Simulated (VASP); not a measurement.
# MnSn3 (Pm-3m) in VASP: a series of runs, part 2 of 2

VASP 6.6.1. The steps go on from the part before.

## Step 4: Single point, r2SCAN

This run uses another cell than the first one, of 24.38 Å³/atom.

Contents of POSCAR:

```
MnSn3
1.0
    4.6027677977      0.0000000000      0.0000000000
    0.0000000000      4.6027677977      0.0000000000
    0.0000000000      0.0000000000      4.6027677977
Sn Mn
3 1
Direct
    0.0000000000      0.5000000000      0.5000000000
    0.5000000000      0.0000000000      0.5000000000
    0.5000000000      0.5000000000      0.0000000000
    0.0000000000      0.0000000000      0.0000000000
```

Contents of INCAR.step1:

```
  PREC = Accurate
  ENCUT = 550
  ISMEAR = 0
  SIGMA = 0.1
  LREAL = F
  LASPH = T
  NELM = 120
  NBANDS = 36
  GGA = PE
  ALGO = Normal
  EDIFF = 1E-5
  LWAVE = T
  LCHARG = F
  GGA_COMPAT = F
```

Contents of INCAR.step2:

```
  PREC = Accurate
  ENCUT = 550
  EDIFF = 1E-6
  ISMEAR = 0
  SIGMA = 0.1
  LREAL = F
  LASPH = T
  NELM = 120
  ALGO = Normal
  ISIF = 2
  LWAVE = F
  LCHARG = F
  METAGGA = R2SCAN
  LMIXTAU = T
  NBANDS = 36
  ISTART = 1
  GGA_COMPAT = F
```

Contents of KPOINTS:

```
Automatic mesh
0
Gamma
  10 10 10
```

Potentials or basis: VASP PAW PBE potentials, release 64 (Sn_d, Mn_pv).

Launch:

```console
cat potpaw_PBE.64/Sn_d/POTCAR potpaw_PBE.64/Mn_pv/POTCAR > POTCAR
cp INCAR.step1 INCAR
mpirun -np 1 vasp_std > vasp.out
cp INCAR.step2 INCAR
mpirun -np 1 vasp_std > vasp.out
```

OUTCAR:

```text
PREC = Accurate
   ENCUT = 550
   EDIFF = 1E-6
   ISMEAR = 0
   LREAL = F
   LASPH = T
   NELM = 120
   ISIF = 2
   METAGGA = R2SCAN
   ISTART = 1

 ion  position               nearest neighbor table
   1  0.000  0.500  0.500-   2 3.25   3 3.25   4 3.25   3 3.25   4 3.25   2 3.25   4 3.25   4 3.25
                             2 3.25   3 3.25   3 3.25   2 3.25
   2  0.500  0.000  0.500-   1 3.25   3 3.25   4 3.25   3 3.25   4 3.25   1 3.25   3 3.25   3 3.25
                             1 3.25   4 3.25   4 3.25   1 3.25
   3  0.500  0.500  0.000-   1 3.25   2 3.25   4 3.25   1 3.25   2 3.25   2 3.25   4 3.25   2 3.25
                             1 3.25   4 3.25   1 3.25   4 3.25
   4  0.000  0.000  0.000-   1 3.25   2 3.25   3 3.25   1 3.25   2 3.25   1 3.25   3 3.25   1 3.25
                             2 3.25   3 3.25   2 3.25   3 3.25

  LATTYP: Found a simple cubic cell.
 ALAT       =     4.6027677977

  Lattice vectors:

 A1 = (   4.6027677977,   0.0000000000,   0.0000000000)
 A2 = (   0.0000000000,   4.6027677977,   0.0000000000)
 A3 = (   0.0000000000,   0.0000000000,   4.6027677977)

Analysis of symmetry for initial positions (statically):
=====================================================================
 Subroutine PRICEL returns:
 Original cell was already a primitive cell.

 Routine SETGRP: Setting up the symmetry group for a
 simple cubic supercell.

 Subroutine GETGRP returns: Found 48 space group operations
 (whereof 48 operations were pure point group operations)
 out of a pool of 48 trial point group operations.

The static configuration has the point symmetry O_h .

Analysis of symmetry for dynamics (positions and initial velocities):
=====================================================================
 Subroutine PRICEL returns:
 Original cell was already a primitive cell.

 Routine SETGRP: Setting up the symmetry group for a
 simple cubic supercell.

 Subroutine GETGRP returns: Found 48 space group operations
 (whereof 48 operations were pure point group operations)
 out of a pool of 48 trial point group operations.

The dynamic configuration has the point symmetry O_h .

 Subroutine INISYM returns: Found 48 space group operations
 (whereof 48 operations are pure point group operations),
 and found     1 'primitive' translations

----------------------------------------------------------------------------------------

                                     Primitive cell

  volume of cell :      97.5118

  direct lattice vectors                    reciprocal lattice vectors
     4.602767798  0.000000000  0.000000000     0.217260580  0.000000000  0.000000000
     0.000000000  4.602767798  0.000000000     0.000000000  0.217260580  0.000000000
     0.000000000  0.000000000  4.602767798     0.000000000  0.000000000  0.217260580

  length of vectors
     4.602767798  4.602767798  4.602767798     0.217260580  0.217260580  0.217260580

  position of ions in fractional coordinates (direct lattice)
     0.000000000  0.500000000  0.500000000
     0.500000000  0.000000000  0.500000000
     0.500000000  0.500000000  0.000000000
     0.000000000  0.000000000  0.000000000
[... 28 lines left out ...]

 Subroutine IBZKPT returns following result:
 ===========================================

 Found     56 irreducible k-points:

 Following reciprocal coordinates:
            Coordinates               Weight
  0.000000  0.000000  0.000000      1.000000
  0.100000  0.000000  0.000000      6.000000
  0.200000  0.000000  0.000000      6.000000
  0.300000  0.000000  0.000000      6.000000
  0.400000  0.000000  0.000000      6.000000
  0.500000  0.000000  0.000000      3.000000
[... 16 lines left out ...]
  0.200000  0.100000  0.100000     24.000000
  0.300000  0.100000  0.100000     24.000000
 [... further k-points ...]
   k-points           NKPTS =     56   k-points in BZ     NKDIM =     56   number of bands    NBANDS=     36
   number of dos      NEDOS =    301   number of ions     NIONS =      4
   total plane-waves  NPLWV =  46656
   dimension x,y,z NGX =    36 NGY =   36 NGZ =   36
   dimension x,y,z NGXF=    72 NGYF=   72 NGZF=   72
   ions per type =               3   1
   NGX,Y,Z   is equivalent  to a cutoff of  13.00, 13.00, 13.00 a.u.
   NGXF,Y,Z  is equivalent  to a cutoff of  26.01, 26.01, 26.01 a.u.
 SYSTEM =  unknown system
   PREC   = accura    normal or accurate (medium, high low for compatibility)
   ISTART =      1    job   : 0-new  1-cont  2-samecut
   ICHARG =      0    charge: 1-file 2-atom 10-const
   ISPIN  =      1    spin polarized calculation?
   LNONCOLLINEAR =      F non collinear calculations
   LSORBIT =      F    spin-orbit coupling
   LASPH  =      T    aspherical Exc in radial PAW
   ENCUT  =  550.0 eV  40.42 Ry    6.36 a.u.   8.80  8.80  8.80*2*pi/ulx,y,z
   NELM   =    120;   NELMIN=  2; NELMDL=  0     # of ELM steps
   EDIFF  = 0.1E-05   stopping-criterion for ELM
   LREAL  =      F    real-space projection
   EDIFFG = 0.1E-04   stopping-criterion for IOM
   NSW    =      0    number of steps for IOM
   IBRION =     -1    ionic relax: 0-MD 1-quasi-New 2-CG
   NFREE  =      0    steps in history (QN), initial steepest desc. (CG)
   ISIF   =      2    stress and relaxation
   ISYM   =      2    0-nonsym 1-usesym 2-fastsym
   POTIM  = 0.5000    time-step for ionic-motion
   TEBEG  =    0.0;   TEEND  =   0.0 temperature during run
   PSTRESS=    0.0 pullay stress
   NELECT =      55.0000    total number of electrons
   NUPDOWN=      -1.0000    fix difference up-down
   EMIN   =  10.00;   EMAX   =-10.00  energy-range for DOS
   EFERMI =   0.00;   METHOD = LEGACY
   ISMEAR =     0;   SIGMA  =   0.10  broadening in eV -4-tet -1-fermi 0-gaus
   EFERMI_NEDOS =   21; number of points for ismear=-14 and -15
   IALGO  =     38    algorithm
   IMIX   =      4    mixing-type and parameters
     AMIX     =   0.40;   BMIX     =  1.00
     AMIX_MAG =   1.60;   BMIX_MAG =  1.00
  volume/ion in A,a.u.               =      24.38       164.51
  Fermi-wavevector in a.u.,A,eV,Ry     =   1.352623  2.556086 24.893057  1.829588
  Thomas-Fermi vector in A             =   2.479946
   LORBIT       =      0    0 simple, 1 ext, 2 COOP (PROOUT), +10 PAW based schemes
   METAGGA = R2SCAN    functional components
   LHFCALC =     F    Hartree Fock is set to
   AEXX    =    0.0000 exact exchange contribution
   IVDW    =     0    specifies the selected vdW correction
   LEPSILON=     F    determine dielectric tensor
   LRPA    =     F    only Hartree local field effects (RPA)
 non-spin polarized calculation
 Gauss-broadening in eV      SIGMA  =   0.10
  energy-cutoff  :      550.00
  volume of cell :       97.51
 maximum number of plane-waves:      2897
 NGX is ok and might be reduce to    36
   NGX = 17   NGY = 17   NGZ = 17

 number of electron      55.0000022 magnetization

 Free energy of the ion-electron system (eV)
  ---------------------------------------------------
  ext. energy  EPLUGINS =         0.00000000
  ---------------------------------------------------
  free energy    TOTEN  =       -84.85145817 eV

  energy without entropy =      -84.81648497  energy(sigma->0) =      -84.83397157

 E-fermi :   7.7920     XC(G=0): -11.5096

 val. band max:        7.7711667146   @ k =   0.5000   0.3000   0.0000
 cond. band min:       7.7931710864   @ k =   0.3000   0.3000   0.1000
 fundamental gap:      0.0220043719
 Fermi energy:         7.7919862850

 k-point     1 :       0.0000    0.0000    0.0000
  band No.  band energies     occupation
      1     -41.4613      2.00000
      2     -41.4613      2.00000
      3     -41.4611      2.00000
      4     -14.5760      2.00000
      5     -14.5760      2.00000
      6     -14.5760      2.00000
[... 925 lines left out ...]
     35      11.6429      0.00000
     36      12.6534      0.00000

 [... further k-points ...]

------------------------ aborting loop because EDIFF is reached ----------------------------------------

  FORCE on cell =-STRESS in cart. coord.  units (eV):
  Direction    XX          YY          ZZ          XY          YZ          ZX
  --------------------------------------------------------------------------------------
  -------------------------------------------------------------------------------------
  Total       -4.5443141     -4.5443141     -4.5443141     -0.0000000      0.0000000     -0.0000000
  in kB      -74.6658014    -74.6658014    -74.6658014     -0.0000000      0.0000000     -0.0000000
  external PRESSURE =     -74.6658014 kB  Pullay stress =       0.0000000 kB

 VOLUME and BASIS-vectors are now :
 -----------------------------------------------------------------------------
  energy-cutoff  :      550.00
  volume of cell :       97.51
      direct lattice vectors                 reciprocal lattice vectors
     4.602767798  0.000000000  0.000000000     0.217260580  0.000000000  0.000000000
     0.000000000  4.602767798  0.000000000     0.000000000  0.217260580  0.000000000
     0.000000000  0.000000000  4.602767798     0.000000000  0.000000000  0.217260580

 POSITION                                       TOTAL-FORCE (eV/Angst)
 -----------------------------------------------------------------------------------
      0.00000      2.30138      2.30138         0.000000      0.000000      0.000000
      2.30138      0.00000      2.30138         0.000000      0.000000      0.000000
      2.30138      2.30138      0.00000         0.000000      0.000000      0.000000
      0.00000      0.00000      0.00000         0.000000      0.000000      0.000000
 -----------------------------------------------------------------------------------
    total drift:                                0.000000      0.000000      0.000000

  FREE ENERGIE OF THE ION-ELECTRON SYSTEM (eV)
  ---------------------------------------------------
  free  energy   TOTEN  =       -84.8514581708 eV

  energy  without entropy=      -84.8164849690  energy(sigma->0) =      -84.83397157
```

Run time: 4.3 min. Hardware: 1 thread of Intel Xeon 6975P-C (Granite Rapids), shared host; peak memory 0.34 GiB.

What came out:

- Free energy: -84.8515 eV
- Pressure: -7.5 GPa
- Band gap on the k mesh: zero (an odd number of electrons rules out a gap without spin polarisation)

Caveat: the cell stands under tension; the PAW data sets were made with another functional, which shifts forces and pressure a little; spin-orbit coupling is left out, which moves the levels of the heavy elements; the run has no spin polarisation. Spin polarisation is off, so any magnetic state and its effect on volume and gap are missing.

## Step 5: Overview

| task | level | cell | cutoff (eV) | gap on the mesh (eV) | pressure (GPa) |
| --- | --- | --- | --- | --- | --- |
| single point | PBE | a = 4.437 Å, 4 atoms | 500 | none | -0.1 |
| relaxation of cell and atoms | PBE | relaxed from a = 4.603 Å, 4 atoms | 500 | none | 0.1 |
| single point | r2SCAN | a = 4.603 Å, 4 atoms | 550 | none | -7.5 |

Alike in all rows: potentials or basis VASP PAW PBE potentials, release 64 (Sn_d, Mn_pv); no spin polarisation; k mesh 10 × 10 × 10; smearing gaussian 0.1 eV.

Caveats: spin-orbit coupling is left out, which moves the levels of the heavy elements; the run has no spin polarisation; the cell stands under tension (at least some runs); the PAW data sets were made with another functional, which shifts forces and pressure a little (at least some runs).

Total energies depend on the potentials used, so only differences within one code and one set of settings carry meaning.
